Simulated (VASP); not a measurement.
# C in VASP: single point with r2SCAN

Aim: the single point of C with r2SCAN.

All numbers are computed with VASP 6.6.1; they aren't measurements. Logs are shortened: lines on timing, memory, paths and dates and some standing lists are left out, and cuts for length are marked.

## (1) The cell of the first run

The cell holds a slab with vacuum, 4 atoms: a = 2.456 Å, b = 2.456 Å, c = 24.134 Å, α = 90.00°, β = 90.00°, γ = 120.00°.

## (2) Single point, r2SCAN

File POSCAR:

```
C
1.0
    2.4562280000      0.0000000000      0.0000000000
   -1.2281140000      2.1271558455      0.0000000000
    0.0000000000      0.0000000000     24.1339600000
C
4
Direct
    0.0000000000      0.0000000000      0.5704687700
    0.0000000000      0.0000000000      0.4295312300
    0.3333333333      0.6666666667      0.4295245600
    0.6666666667      0.3333333333      0.5704754400
```

File INCAR.step1:

```
SYSTEM = C
PREC = Accurate
ENCUT = 660
ISMEAR = 1
SIGMA = 0.1
LREAL = .FALSE.
LASPH = .TRUE.
NELM = 120
NBANDS = 16
GGA = PE
ALGO = Normal
EDIFF = 1E-5
LWAVE = .TRUE.
LCHARG = .FALSE.
GGA_COMPAT = .FALSE.
```

File INCAR.step2:

```
SYSTEM = C
PREC = Accurate
ENCUT = 660
EDIFF = 1E-6
ISMEAR = 1
SIGMA = 0.1
LREAL = .FALSE.
LASPH = .TRUE.
NELM = 120
ALGO = Normal
ISIF = 2
LWAVE = .FALSE.
LCHARG = .FALSE.
METAGGA = R2SCAN
LMIXTAU = .TRUE.
NBANDS = 16
ISTART = 1
GGA_COMPAT = .FALSE.
```

File KPOINTS:

```
regular mesh
0
G
  11 11 1
  0 0 0
```

Potentials or basis: VASP PAW PBE potentials, release 64 (C).

Launch:

```bash
$ cat potpaw_PBE.64/C/POTCAR > POTCAR
$ cp INCAR.step1 INCAR
$ mpirun -np 1 vasp_std > vasp.out
$ cp INCAR.step2 INCAR
$ mpirun -np 1 vasp_std > vasp.out
```

OUTCAR:

```text
SYSTEM = C
   PREC = Accurate
   ENCUT = 660
   EDIFF = 1E-6
   ISMEAR = 1
   LREAL = .FALSE.
   LASPH = .TRUE.
   NELM = 120
   ISIF = 2
   METAGGA = R2SCAN
   ISTART = 1

 ion  position               nearest neighbor table
   1  0.000  0.000  0.570-   4 1.42   4 1.42   4 1.42
   2  0.000  0.000  0.430-   3 1.42   3 1.42   3 1.42
   3  0.333  0.667  0.430-   2 1.42   2 1.42   2 1.42
   4  0.667  0.333  0.570-   1 1.42   1 1.42   1 1.42

  LATTYP: Found a hexagonal cell.
 ALAT       =     2.4562280000
 C/A-ratio  =     9.8256187943

  Lattice vectors:

 A1 = (   2.4562280000,   0.0000000000,   0.0000000000)
 A2 = (  -1.2281140000,   2.1271558455,   0.0000000000)
 A3 = (   0.0000000000,   0.0000000000,  24.1339600000)

Analysis of symmetry for initial positions (statically):
=====================================================================
 Subroutine PRICEL returns:
 Original cell was already a primitive cell.

 Routine SETGRP: Setting up the symmetry group for a
 hexagonal supercell.

 Subroutine GETGRP returns: Found 12 space group operations
 (whereof 12 operations were pure point group operations)
 out of a pool of 24 trial point group operations.

The static configuration has the point symmetry D_3d.

Analysis of symmetry for dynamics (positions and initial velocities):
=====================================================================
 Subroutine PRICEL returns:
 Original cell was already a primitive cell.

 Routine SETGRP: Setting up the symmetry group for a
 hexagonal supercell.

 Subroutine GETGRP returns: Found 12 space group operations
 (whereof 12 operations were pure point group operations)
 out of a pool of 24 trial point group operations.

The dynamic configuration has the point symmetry D_3d.

 Subroutine INISYM returns: Found 12 space group operations
 (whereof 12 operations are pure point group operations),
 and found     1 'primitive' translations

----------------------------------------------------------------------------------------

                                     Primitive cell

  volume of cell :     126.0946

  direct lattice vectors                    reciprocal lattice vectors
     2.456228000  0.000000000  0.000000000     0.407128328  0.235055650  0.000000000
    -1.228114000  2.127155845  0.000000000     0.000000000  0.470111300  0.000000000
     0.000000000  0.000000000 24.133960000     0.000000000  0.000000000  0.041435388

  length of vectors
     2.456228000  2.456228000 24.133960000     0.470111300  0.470111300  0.041435388

  position of ions in fractional coordinates (direct lattice)
     0.000000000  0.000000000  0.570468770
     0.000000000  0.000000000  0.429531230
     0.333333333  0.666666667  0.429524560
     0.666666667  0.333333333  0.570475440

  ion indices of the primitive-cell ions
   primitive index   ion index
                 1           1
                 2           2
                 3           3
                 4           4

----------------------------------------------------------------------------------------

 KPOINTS: regular mesh

Automatic generation of k-mesh.
 Grid dimensions read from file:
 generate k-points for:   11   11    1

 Generating k-lattice:

  Cartesian coordinates                     Fractional coordinates (reciprocal lattice)
     0.037011666  0.021368695  0.000000000     0.090909091  0.000000000  0.000000000
     0.000000000  0.042737391  0.000000000     0.000000000  0.090909091  0.000000000
     0.000000000  0.000000000  0.041435388     0.000000000  0.000000000  1.000000000

  Length of vectors
     0.042737391  0.042737391  0.041435388

  Shift w.r.t. Gamma in fractional coordinates (k-lattice)
     0.000000000  0.000000000  0.000000000

 Subroutine IBZKPT returns following result:
 ===========================================

 Found     16 irreducible k-points:

 Following reciprocal coordinates:
            Coordinates               Weight
  0.000000  0.000000  0.000000      1.000000
  0.090909 -0.000000  0.000000      6.000000
  0.181818 -0.000000  0.000000      6.000000
  0.272727  0.000000  0.000000      6.000000
  0.363636  0.000000  0.000000      6.000000
  0.454545  0.000000  0.000000      6.000000
[... 8 lines left out ...]
  0.272727  0.272727  0.000000      6.000000
  0.363636  0.272727  0.000000      6.000000
   k-points           NKPTS =     16   k-points in BZ     NKDIM =     16   number of bands    NBANDS=     16
   number of dos      NEDOS =    301   number of ions     NIONS =      4
   total plane-waves  NPLWV = 120960
   dimension x,y,z NGX =    24 NGY =   24 NGZ =  210
   dimension x,y,z NGXF=    48 NGYF=   48 NGZF=  420
   ions per type =               4
   NGX,Y,Z   is equivalent  to a cutoff of  16.24, 16.24, 14.47 a.u.
   NGXF,Y,Z  is equivalent  to a cutoff of  32.49, 32.49, 28.93 a.u.
 SYSTEM =  C
   PREC   = accura    normal or accurate (medium, high low for compatibility)
   ISTART =      1    job   : 0-new  1-cont  2-samecut
   ICHARG =      0    charge: 1-file 2-atom 10-const
   ISPIN  =      1    spin polarized calculation?
   LNONCOLLINEAR =      F non collinear calculations
   LSORBIT =      F    spin-orbit coupling
   LASPH  =      T    aspherical Exc in radial PAW
   ENCUT  =  660.0 eV  48.51 Ry    6.96 a.u.   5.15  5.15 50.55*2*pi/ulx,y,z
   NELM   =    120;   NELMIN=  2; NELMDL=  0     # of ELM steps
   EDIFF  = 0.1E-05   stopping-criterion for ELM
   LREAL  =      F    real-space projection
   EDIFFG = 0.1E-04   stopping-criterion for IOM
   NSW    =      0    number of steps for IOM
   IBRION =     -1    ionic relax: 0-MD 1-quasi-New 2-CG
   NFREE  =      0    steps in history (QN), initial steepest desc. (CG)
   ISIF   =      2    stress and relaxation
   ISYM   =      2    0-nonsym 1-usesym 2-fastsym
   POTIM  = 0.5000    time-step for ionic-motion
   TEBEG  =    0.0;   TEEND  =   0.0 temperature during run
   PSTRESS=    0.0 pullay stress
   NELECT =      16.0000    total number of electrons
   NUPDOWN=      -1.0000    fix difference up-down
   EMIN   =  10.00;   EMAX   =-10.00  energy-range for DOS
   EFERMI =   0.00;   METHOD = LEGACY
   ISMEAR =     1;   SIGMA  =   0.10  broadening in eV -4-tet -1-fermi 0-gaus
   EFERMI_NEDOS =   21; number of points for ismear=-14 and -15
   IALGO  =     38    algorithm
   IMIX   =      4    mixing-type and parameters
     AMIX     =   0.40;   BMIX     =  1.00
     AMIX_MAG =   1.60;   BMIX_MAG =  1.00
  volume/ion in A,a.u.               =      31.52       212.73
  Fermi-wavevector in a.u.,A,eV,Ry     =   0.822652  1.554586  9.207821  0.676756
  Thomas-Fermi vector in A             =   1.934024
   LORBIT       =      0    0 simple, 1 ext, 2 COOP (PROOUT), +10 PAW based schemes
   METAGGA = R2SCAN    functional components
   LHFCALC =     F    Hartree Fock is set to
   AEXX    =    0.0000 exact exchange contribution
   IVDW    =     0    specifies the selected vdW correction
   LEPSILON=     F    determine dielectric tensor
   LRPA    =     F    only Hartree local field effects (RPA)
 non-spin polarized calculation
 Methfessel and Paxton  Order N= 1 SIGMA  =   0.10
  energy-cutoff  :      660.00
  volume of cell :      126.09
 maximum number of plane-waves:      4883
 NGX is ok and might be reduce to    24

 number of electron      15.9999999 magnetization

 Free energy of the ion-electron system (eV)
  ---------------------------------------------------
  ext. energy  EPLUGINS =         0.00000000
  ---------------------------------------------------
  free energy    TOTEN  =       -39.74677129 eV

  energy without entropy =      -39.74705880  energy(sigma->0) =      -39.74686713

 E-fermi :  -2.3977     XC(G=0):  -3.3494

 val. band max:       -2.4818704365   @ k =   0.3636   0.2727   0.0000
 cond. band min:      -1.0425648282   @ k =   0.3636   0.2727   0.0000
 fundamental gap:      1.4393056084
 Fermi energy:        -2.3976822352

 k-point     1 :       0.0000    0.0000    0.0000
  band No.  band energies     occupation
      1     -22.7088      2.00000
      2     -22.5754      2.00000
      3     -10.3795      2.00000
      4      -9.4483      2.00000
      5      -5.0164      2.00000
      6      -5.0164      2.00000
[... 8 lines left out ...]
     15       5.3172      0.00000
     16       6.9184      0.00000

 k-point     2 :       0.0909   -0.0000    0.0000
  band No.  band energies     occupation
      1     -22.5004      2.00000
      2     -22.3686      2.00000
      3     -10.1289      2.00000
      4      -9.2042      2.00000
      5      -5.8513      2.00000
      6      -5.8349      2.00000
[... 8 lines left out ...]
     15       5.5721      0.00000
     16       6.9984      0.00000

 k-point     3 :       0.1818   -0.0000    0.0000
  band No.  band energies     occupation
      1     -21.8781      2.00000
      2     -21.7510      2.00000
      3      -9.3840      2.00000
      4      -8.4805      2.00000
      5      -7.8864      2.00000
      6      -7.8544      2.00000
[... 8 lines left out ...]
     15       6.3658      0.00000
     16       6.9035      0.00000

 k-point     4 :       0.2727    0.0000    0.0000
  band No.  band energies     occupation
      1     -20.8514      2.00000
      2     -20.7318      2.00000
      3     -10.4020      2.00000
      4     -10.3529      2.00000
      5      -8.1718      2.00000
      6      -7.4140      2.00000
[... 8 lines left out ...]
     15       6.2276      0.00000
     16       6.5286      0.00000
[... 172 lines left out ...]
 k-point    14 :       0.3636    0.1818    0.0000
  band No.  band energies     occupation
      1     -17.1828      2.00000
      2     -17.0974      2.00000
      3     -14.8123      2.00000
      4     -14.7469      2.00000
      5     -10.8083      2.00000
      6     -10.7648      2.00000
[... 8 lines left out ...]
     15      10.2366      0.00000
     16      10.4512      0.00000

 k-point    15 :       0.2727    0.2727    0.0000
  band No.  band energies     occupation
      1     -17.3368      2.00000
      2     -17.2459      2.00000
      3     -13.7894      2.00000
      4     -13.7525      2.00000
      5     -11.9476      2.00000
      6     -11.9219      2.00000
[... 8 lines left out ...]
     15      10.4265      0.00000
     16      11.2105      0.00000

 k-point    16 :       0.3636    0.2727    0.0000
  band No.  band energies     occupation
      1     -15.9256      2.00000
      2     -15.8803      2.00000
      3     -15.0433      2.00000
      4     -15.0361      2.00000
      5     -12.5195      2.00000
      6     -12.4815      2.00000
[... 8 lines left out ...]
     15      11.4897      0.00000
     16      12.0547      0.00000

------------------------ aborting loop because EDIFF is reached ----------------------------------------

  FORCE on cell =-STRESS in cart. coord.  units (eV):
  Direction    XX          YY          ZZ          XY          YZ          ZX
  --------------------------------------------------------------------------------------
  -------------------------------------------------------------------------------------
  Total        0.0201037      0.0201037     -0.0090148      0.0000000     -0.0000000      0.0000000
  in kB        0.2554408      0.2554408     -0.1145434      0.0000000     -0.0000000      0.0000000
  external PRESSURE =       0.1321128 kB  Pullay stress =       0.0000000 kB

 VOLUME and BASIS-vectors are now :
 -----------------------------------------------------------------------------
  energy-cutoff  :      660.00
  volume of cell :      126.09
      direct lattice vectors                 reciprocal lattice vectors
     2.456228000  0.000000000  0.000000000     0.407128328  0.235055650  0.000000000
    -1.228114000  2.127155845  0.000000000     0.000000000  0.470111300  0.000000000
     0.000000000  0.000000000 24.133960000     0.000000000  0.000000000  0.041435388

 POSITION                                       TOTAL-FORCE (eV/Angst)
 -----------------------------------------------------------------------------------
      0.00000      0.00000     13.76767        -0.000000     -0.000000      0.016563
      0.00000      0.00000     10.36629         0.000000      0.000000     -0.016563
     -0.00000      1.41810     10.36613        -0.000000      0.000000     -0.014300
      1.22811      0.70905     13.76783         0.000000      0.000000      0.014300
 -----------------------------------------------------------------------------------
    total drift:                                0.000000     -0.000000      0.000000

  FREE ENERGIE OF THE ION-ELECTRON SYSTEM (eV)
  ---------------------------------------------------
  free  energy   TOTEN  =       -39.7467712944 eV

  energy  without entropy=      -39.7470587954  energy(sigma->0) =      -39.74686713
```

Wall time 5.4 min (1 thread of Intel Xeon 8481C, shared host); peak memory 0.38 GiB.

What came out:

```
Free energy   : -39.7468 eV
Largest force : 0.017 eV/Å
```

Forces in eV/Å, atoms in the order of the input:
```
C    0.000  0.000  0.017
C    0.000  0.000 -0.017
C    0.000  0.000 -0.014
C    0.000  0.000  0.014
```

Caveat: there is no dipole correction, which matters where the two faces differ; the PAW data sets were made with another functional, which shifts forces and pressure a little.
